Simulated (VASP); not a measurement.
# Pt (Fm-3m) in VASP: single point with PBE+D3(BJ)

Aim: the single point of Pt with PBE+D3(BJ).

Program: VASP 6.6.1. These are calculated values, not measurements. Logs are shortened: lines on timing, memory, paths and dates and some standing lists are left out, and cuts for length are marked.

## Step 1: The cell of the first run

The structure is cubic, space group Fm-3m (No. 225). The conventional cell has a = 3.928 Å, b = 3.928 Å, c = 3.928 Å, α = 90.00°, β = 90.00°, γ = 90.00°. Within 3.7 Å of Pt (site symmetry m-3m) lie 12 Pt at 2.78 Å.

## Step 2: Single point, PBE+D3(BJ)

INCAR

```
SYSTEM = Pt
PREC = Accurate ; ENCUT = 500
EDIFF = 1E-6 ; ISMEAR = 0
SIGMA = 0.1 ; LREAL = .False.
LASPH = .True. ; NELM = 120
ALGO = Normal ; ISIF = 2
LWAVE = .False. ; LCHARG = .False.
GGA = PE ; IVDW = 12
NBANDS = 11 ; GGA_COMPAT = .False.
```

KPOINTS

```
Automatic mesh
0
Gamma
  18 18 18
  0 0 0
```

POSCAR

```
Pt
1.0
    0.0000000000      1.9641711731      1.9641711731
    1.9641711731      0.0000000000      1.9641711731
    1.9641711731      1.9641711731      0.0000000000
Pt
1
Direct
    0.0000000000      0.0000000000      0.0000000000
```

Potentials or basis: VASP PAW PBE potentials, release 64 (Pt).

Run with:

```sh
> cat potpaw_PBE.64/Pt/POTCAR > POTCAR
> mpirun -np 1 vasp_std > vasp.out
```

OUTCAR:

```text
SYSTEM = Pt
   PREC = Accurate
   ENCUT = 500
   EDIFF = 1E-6
   ISMEAR = 0
   LREAL = .False.
   LASPH = .True.
   NELM = 120
   ISIF = 2
   GGA = PE
   IVDW = 12
 IVDW          = 12

 ion  position               nearest neighbor table
   1  0.000  0.000  0.000-

  LATTYP: Found a face centered cubic cell.
 ALAT       =     3.9283423462

  Lattice vectors:

 A1 = (   0.0000000000,   1.9641711731,   1.9641711731)
 A2 = (   1.9641711731,   0.0000000000,   1.9641711731)
 A3 = (   1.9641711731,   1.9641711731,   0.0000000000)

Analysis of symmetry for initial positions (statically):
=====================================================================
 Subroutine PRICEL returns:
 Original cell was already a primitive cell.

 Routine SETGRP: Setting up the symmetry group for a
 face centered cubic supercell.

 Subroutine GETGRP returns: Found 48 space group operations
 (whereof 48 operations were pure point group operations)
 out of a pool of 48 trial point group operations.

The static configuration has the point symmetry O_h .

Analysis of symmetry for dynamics (positions and initial velocities):
=====================================================================
 Subroutine PRICEL returns:
 Original cell was already a primitive cell.

 Routine SETGRP: Setting up the symmetry group for a
 face centered cubic supercell.

 Subroutine GETGRP returns: Found 48 space group operations
 (whereof 48 operations were pure point group operations)
 out of a pool of 48 trial point group operations.

The dynamic configuration has the point symmetry O_h .

 Subroutine INISYM returns: Found 48 space group operations
 (whereof 48 operations are pure point group operations),
 and found     1 'primitive' translations

----------------------------------------------------------------------------------------

                                     Primitive cell

  volume of cell :      15.1554

  direct lattice vectors                    reciprocal lattice vectors
     0.000000000  1.964171173  1.964171173    -0.254560298  0.254560298  0.254560298
     1.964171173  0.000000000  1.964171173     0.254560298 -0.254560298  0.254560298
     1.964171173  1.964171173  0.000000000     0.254560298  0.254560298 -0.254560298

  length of vectors
     2.777757512  2.777757512  2.777757512     0.440911370  0.440911370  0.440911370

  position of ions in fractional coordinates (direct lattice)
     0.000000000  0.000000000  0.000000000

  ion indices of the primitive-cell ions
   primitive index   ion index
                 1           1

----------------------------------------------------------------------------------------

 KPOINTS: Automatic mesh

Automatic generation of k-mesh.
 Grid dimensions read from file:
 generate k-points for:   18   18   18

 Generating k-lattice:

  Cartesian coordinates                     Fractional coordinates (reciprocal lattice)
    -0.014142239  0.014142239  0.014142239     0.055555556  0.000000000  0.000000000
     0.014142239 -0.014142239  0.014142239     0.000000000  0.055555556  0.000000000
     0.014142239  0.014142239 -0.014142239     0.000000000  0.000000000  0.055555556

  Length of vectors
     0.024495076  0.024495076  0.024495076

  Shift w.r.t. Gamma in fractional coordinates (k-lattice)
     0.000000000  0.000000000  0.000000000

 Subroutine IBZKPT returns following result:
 ===========================================

 Found    195 irreducible k-points:

 Following reciprocal coordinates:
            Coordinates               Weight
  0.000000  0.000000  0.000000      1.000000
  0.055556  0.000000  0.000000      8.000000
  0.111111  0.000000  0.000000      8.000000
  0.166667  0.000000  0.000000      8.000000
  0.222222  0.000000  0.000000      8.000000
  0.277778  0.000000  0.000000      8.000000
[... 16 lines left out ...]
 -0.277778  0.055556  0.000000     24.000000
 -0.222222  0.055556  0.000000     24.000000
 [... further k-points ...]
   k-points           NKPTS =    195   k-points in BZ     NKDIM =    195   number of bands    NBANDS=     11
   number of dos      NEDOS =    301   number of ions     NIONS =      1
   total plane-waves  NPLWV =   8000
   dimension x,y,z NGX =    20 NGY =   20 NGZ =   20
   dimension x,y,z NGXF=    40 NGYF=   40 NGZF=   40
   ions per type =               1
   NGX,Y,Z   is equivalent  to a cutoff of  11.97, 11.97, 11.97 a.u.
   NGXF,Y,Z  is equivalent  to a cutoff of  23.94, 23.94, 23.94 a.u.
 SYSTEM =  Pt
   PREC   = accura    normal or accurate (medium, high low for compatibility)
   ISTART =      0    job   : 0-new  1-cont  2-samecut
   ICHARG =      2    charge: 1-file 2-atom 10-const
   ISPIN  =      1    spin polarized calculation?
   LNONCOLLINEAR =      F non collinear calculations
   LSORBIT =      F    spin-orbit coupling
   LASPH  =      T    aspherical Exc in radial PAW
   ENCUT  =  500.0 eV  36.75 Ry    6.06 a.u.   5.06  5.06  5.06*2*pi/ulx,y,z
   NELM   =    120;   NELMIN=  2; NELMDL= -5     # of ELM steps
   EDIFF  = 0.1E-05   stopping-criterion for ELM
   LREAL  =      F    real-space projection
   EDIFFG = 0.1E-04   stopping-criterion for IOM
   NSW    =      0    number of steps for IOM
   IBRION =     -1    ionic relax: 0-MD 1-quasi-New 2-CG
   NFREE  =      0    steps in history (QN), initial steepest desc. (CG)
   ISIF   =      2    stress and relaxation
   ISYM   =      2    0-nonsym 1-usesym 2-fastsym
   POTIM  = 0.5000    time-step for ionic-motion
   TEBEG  =    0.0;   TEEND  =   0.0 temperature during run
   PSTRESS=    0.0 pullay stress
   NELECT =      10.0000    total number of electrons
   NUPDOWN=      -1.0000    fix difference up-down
   EMIN   =  10.00;   EMAX   =-10.00  energy-range for DOS
   EFERMI =   0.00;   METHOD = LEGACY
   ISMEAR =     0;   SIGMA  =   0.10  broadening in eV -4-tet -1-fermi 0-gaus
   EFERMI_NEDOS =   21; number of points for ismear=-14 and -15
   IALGO  =     38    algorithm
   IMIX   =      4    mixing-type and parameters
     AMIX     =   0.40;   BMIX     =  1.00
     AMIX_MAG =   1.60;   BMIX_MAG =  1.00
  volume/ion in A,a.u.               =      15.16       102.27
  Fermi-wavevector in a.u.,A,eV,Ry     =   1.425232  2.693298 27.637319  2.031286
  Thomas-Fermi vector in A             =   2.545638
   LORBIT       =      0    0 simple, 1 ext, 2 COOP (PROOUT), +10 PAW based schemes
   GGA     = PE    functional components
   LHFCALC =     F    Hartree Fock is set to
   AEXX    =    0.0000 exact exchange contribution
   IVDW    =    12    specifies the selected vdW correction
   LEPSILON=     F    determine dielectric tensor
   LRPA    =     F    only Hartree local field effects (RPA)
 non-spin polarized calculation
 Gauss-broadening in eV      SIGMA  =   0.10
  energy-cutoff  :      500.00
  volume of cell :       15.16
 maximum number of plane-waves:       397
   NGX = 11   NGY = 11   NGZ = 11

 number of electron      10.0000001 magnetization

 Free energy of the ion-electron system (eV)
  ---------------------------------------------------
  ext. energy  EPLUGINS =         0.00000000
  ---------------------------------------------------
  free energy    TOTEN  =        -6.08847222 eV

  energy without entropy =       -6.07772481  energy(sigma->0) =       -6.08309852

 E-fermi :  11.1725     XC(G=0): -13.4615

 val. band max:       11.1721284804   @ k =   0.5000   0.5000   0.0000
 cond. band min:      11.1736163527   @ k =  -0.3333   0.3889   0.1111
 fundamental gap:      0.0014878722
 Fermi energy:        11.1725039854

 k-point     1 :       0.0000    0.0000    0.0000
  band No.  band energies     occupation
      1       1.0094      2.00000
      2       7.4116      2.00000
      3       7.4116      2.00000
      4       7.4116      2.00000
      5       9.5488      2.00000
      6       9.5488      2.00000
      7      25.8246      0.00000
      8      30.7628      0.00000
      9      30.7628      0.00000
     10      30.7628      0.00000
     11      36.0894      0.00000

 k-point     2 :       0.0556    0.0000    0.0000
  band No.  band energies     occupation
      1       1.1333      2.00000
      2       7.3560      2.00000
      3       7.4611      2.00000
      4       7.4611      2.00000
      5       9.5209      2.00000
      6       9.5209      2.00000
      7      26.0178      0.00000
      8      30.0947      0.00000
      9      30.9530      0.00000
     10      30.9530      0.00000
     11      36.8266      0.00000

 k-point     3 :       0.1111    0.0000    0.0000
  band No.  band energies     occupation
      1       1.4940      2.00000
      2       7.2131      2.00000
      3       7.5906      2.00000
      4       7.5906      2.00000
      5       9.4612      2.00000
      6       9.4612      2.00000
      7      26.5436      0.00000
      8      28.6933      0.00000
      9      31.5056      0.00000
     10      31.5056      0.00000
     11      37.6258      0.00000

 k-point     4 :       0.1667    0.0000    0.0000
  band No.  band energies     occupation
      1       2.0523      2.00000
      2       7.0536      2.00000
      3       7.7364      2.00000
      4       7.7364      2.00000
      5       9.4455      2.00000
      6       9.4455      2.00000
      7      27.0559      0.00000
      8      27.2442      0.00000
      9      32.3640      0.00000
     10      32.3640      0.00000
     11      36.0527      0.00000

 k-point     5 :       0.2222    0.0000    0.0000
  band No.  band energies     occupation
      1       2.7208      2.00000
      2       6.9982      2.00000
      3       7.7992      2.00000
      4       7.7992      2.00000
      5       9.5822      2.00000
      6       9.5822      2.00000
      7      25.3665      0.00000
      8      27.6076      0.00000
      9      33.3801      0.00000
     10      33.3801      0.00000
     11      34.7785      0.00000
[... 211 lines left out ...]
 k-point    21 :      -0.3889    0.0556    0.0000
  band No.  band energies     occupation
      1       3.9882      2.00000
      2       7.3779      2.00000
      3       7.4998      2.00000
      4       9.0393      2.00000
      5      10.7079      2.00000
      6      11.4815      0.00001
      7      18.8200      0.00000
      8      25.9338      0.00000
      9      30.0235      0.00000
     10      31.3040      0.00000
     11      37.6054      0.00000

 k-point    22 :      -0.3333    0.0556    0.0000
  band No.  band energies     occupation
      1       3.8992      2.00000
      2       7.5081      2.00000
      3       7.6200      2.00000
      4       8.0450      2.00000
      5      10.2347      2.00000
      6      10.9729      1.99525
      7      20.8115      0.00000
      8      26.4898      0.00000
      9      30.7651      0.00000
     10      32.7306      0.00000
     11      35.9209      0.00000

 k-point    23 :      -0.2778    0.0556    0.0000
  band No.  band energies     occupation
      1       3.6041      2.00000
      2       7.2474      2.00000
      3       7.6915      2.00000
      4       7.7645      2.00000
      5       9.7444      2.00000
      6      10.4710      2.00000
      7      22.8874      0.00000
      8      27.1988      0.00000
      9      31.6823      0.00000
     10      34.3266      0.00000
     11      34.5312      0.00000

 k-point    24 :      -0.2222    0.0556    0.0000
  band No.  band energies     occupation
      1       3.0468      2.00000
      2       6.9244      2.00000
      3       7.8002      2.00000
      4       7.8672      2.00000
      5       9.3574      2.00000
      6      10.0329      2.00000
      7      24.8347      0.00000
      8      27.7072      0.00000
      9      32.1900      0.00000
     10      33.6128      0.00000
     11      34.8532      0.00000

 [... further k-points ...]

------------------------ aborting loop because EDIFF is reached ----------------------------------------

 Edisp (eV)   -0.77527

 E8    (eV) :    -0.3555

  FORCE on cell =-STRESS in cart. coord.  units (eV):
  Direction    XX          YY          ZZ          XY          YZ          ZX
  --------------------------------------------------------------------------------------
  -------------------------------------------------------------------------------------
  Total      -0.04592    -0.04592    -0.04592     0.00000     0.00000     0.00000
  in kB      -4.85424    -4.85424    -4.85424     0.00000     0.00000     0.00000
  external pressure =       -4.85 kB  Pullay stress =        0.00 kB

 VOLUME and BASIS-vectors are now :
 -----------------------------------------------------------------------------
  energy-cutoff  :      500.00
  volume of cell :       15.16
      direct lattice vectors                 reciprocal lattice vectors
     0.000000000  1.964171173  1.964171173    -0.254560298  0.254560298  0.254560298
     1.964171173  0.000000000  1.964171173     0.254560298 -0.254560298  0.254560298
     1.964171173  1.964171173  0.000000000     0.254560298  0.254560298 -0.254560298

 POSITION                                       TOTAL-FORCE (eV/Angst)
 -----------------------------------------------------------------------------------
      0.00000      0.00000      0.00000        -0.000000      0.000000      0.000000
 -----------------------------------------------------------------------------------
    total drift:                               -0.000000      0.000000      0.000000

  FREE ENERGIE OF THE ION-ELECTRON SYSTEM (eV)
  ---------------------------------------------------
  free  energy   TOTEN  =        -6.8637419246 eV

  energy  without entropy=       -6.8529945184  energy(sigma->0) =       -6.85836822
```

Run time: 17 s. Hardware: 1 thread of Intel Xeon (Emerald Rapids), shared host; peak memory 0.16 GiB.

Results:

```
Free energy                : -6.8637 eV
Pressure                   : -0.5 GPa
Band gap on the k mesh     : zero (bands 5 and 6 overlap by 2.21 eV)
Dispersion energy per atom : -0.775 eV
```

Levels at points of the mesh, in eV from the Fermi level:
| k point | band 3 | band 4 | band 5 | band 6 | band 7 | band 8 |
| --- | --- | --- | --- | --- | --- | --- |
| (0.00, 0.00, 0.00) | -3.76 | -3.76 | -1.62 | -1.62 | 14.65 | 19.59 |
| (0.50, 0.00, 0.00) | -3.83 | -0.45 | 0.04 | 0.04 | 5.80 | 14.22 |
| (0.50, 0.50, 0.00) | 0.00 | 0.48 | 0.48 | 1.79 | 8.83 | 11.38 |

Caveat: spin-orbit coupling is left out, which moves the levels of the heavy elements.
